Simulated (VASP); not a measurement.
Si18CN24 (a cell with a defect): single point with PBE

Si18CN24 (a cell with a defect):

```
Si N C
1.0
     7.66339    0.00000    0.00000
    -3.83169    6.63669    0.00000
     0.00000    0.00000    8.77842
Si N C
18 24 1
Cartesian
  -1.3938 5.4860 2.1704
  2.1976 1.5427 0.7236
  4.0234 3.9147 0.7608
  -0.2412 2.6944 2.1900
  1.5944 5.1081 2.1983
  5.1915 1.1531 0.7291
  -1.3343 5.4890 5.0093
  2.2168 1.5680 3.6404
  4.0314 3.9492 3.6309
  -0.2262 2.6922 5.1137
  1.6023 5.1156 5.1347
  5.1957 1.1582 3.6595
  -1.4222 5.4444 8.0942
  2.2295 1.6671 6.5610
  4.0557 4.1971 6.6295
  -0.2463 2.6978 8.0435
  1.5700 5.1033 8.0511
  5.1839 1.2109 6.5808
  -0.0140 4.4261 2.1891
  3.8002 2.1962 0.7554
  4.8508 4.4543 2.1931
  -1.4389 6.4514 0.7241
  2.4331 4.6528 0.7334
  1.3592 2.0013 2.1849
  -1.0462 2.1765 0.7297
  5.2368 0.2013 2.1946
  0.0035 4.4344 5.0985
  3.8237 2.2299 3.6441
  4.9367 4.3995 5.0666
  -1.3868 6.4730 3.6022
  2.4528 4.6787 3.6660
  1.3993 2.0653 5.0900
  -1.0466 2.1909 3.6581
  5.1682 0.2110 5.1332
  -0.0282 4.4331 8.0534
  3.8326 2.2940 6.5860
  4.9021 4.3595 8.1495
  -1.6872 6.3869 6.5451
  2.3278 4.5365 6.6024
  1.3543 1.9908 8.0403
  -1.0376 2.2070 6.5748
  5.2040 0.2075 8.0314
  0.6412 -0.6236 6.0260
```

```yaml
Program: VASP 6.6.1
Task: single point
Functional: PBE
Potentials_or_basis: VASP PAW PBE potentials, release 64 (Si, N, C)
Cutoff: 520 eV
k_mesh: 1 × 1 × 1, shifted
Occupations: fermi-dirac, width 0.01 eV
Spin: no spin polarisation
```

```yaml
Pressure: 1.4 GPa
Largest_force: 0.169 eV/Å
Band_gap_on_the_k_mesh: 2.14 eV
```

Forces in eV/Å, atoms in the order of the input:
```
Si  -0.114 -0.101  0.023
Si  -0.030  0.095  0.001
Si   0.028 -0.027  0.006
Si  -0.030  0.019 -0.004
Si   0.035 -0.085  0.014
Si   0.095  0.104 -0.003
Si  -0.110 -0.095 -0.016
Si  -0.027  0.085 -0.022
Si   0.058 -0.006  0.026
Si  -0.036  0.033  0.015
Si   0.042 -0.098 -0.002
Si   0.100  0.102 -0.003
Si  -0.066 -0.091  0.006
Si  -0.041  0.073  0.008
Si   0.005 -0.032  0.021
Si  -0.048  0.024 -0.016
Si   0.034 -0.089  0.005
Si   0.122  0.094 -0.006
N   -0.020 -0.010  0.005
N    0.016  0.005  0.002
N    0.084  0.086  0.000
N    0.028 -0.098  0.009
N   -0.039  0.013  0.001
N    0.033 -0.015 -0.002
N   -0.088 -0.087  0.005
N   -0.025  0.088  0.008
N   -0.019 -0.022  0.000
N    0.032  0.018  0.015
N    0.088  0.103 -0.102
N    0.030 -0.076 -0.023
N   -0.044  0.018  0.004
N    0.006 -0.020  0.008
N   -0.096 -0.098 -0.012
N   -0.040  0.112 -0.003
N   -0.044 -0.018  0.014
N    0.026 -0.018  0.039
N    0.069  0.089 -0.025
N    0.117 -0.049 -0.006
N   -0.048  0.034 -0.011
N    0.044 -0.016 -0.007
N   -0.086 -0.084  0.033
N   -0.024  0.084  0.008
C   -0.018 -0.044 -0.012
```

Stress tensor (GPa, compression positive):
```
 2.50 -0.58 -0.65
-0.58 -1.14 -0.55
-0.65 -0.55  2.92
```

Levels at points of the mesh, in eV from the valence-band top:
```csv
k point,band 96,band 97,band 98,band 99,band 100,band 101
"(0.25, 0.25, 0.25)",-1.55,-1.50,-0.06,2.16,3.29,3.51
```

Wall time 8.1 min on 1 thread of Intel(R) Xeon(R) 6975P-C (Granite Rapids), with other jobs on the host, peak memory 0.64 GiB.
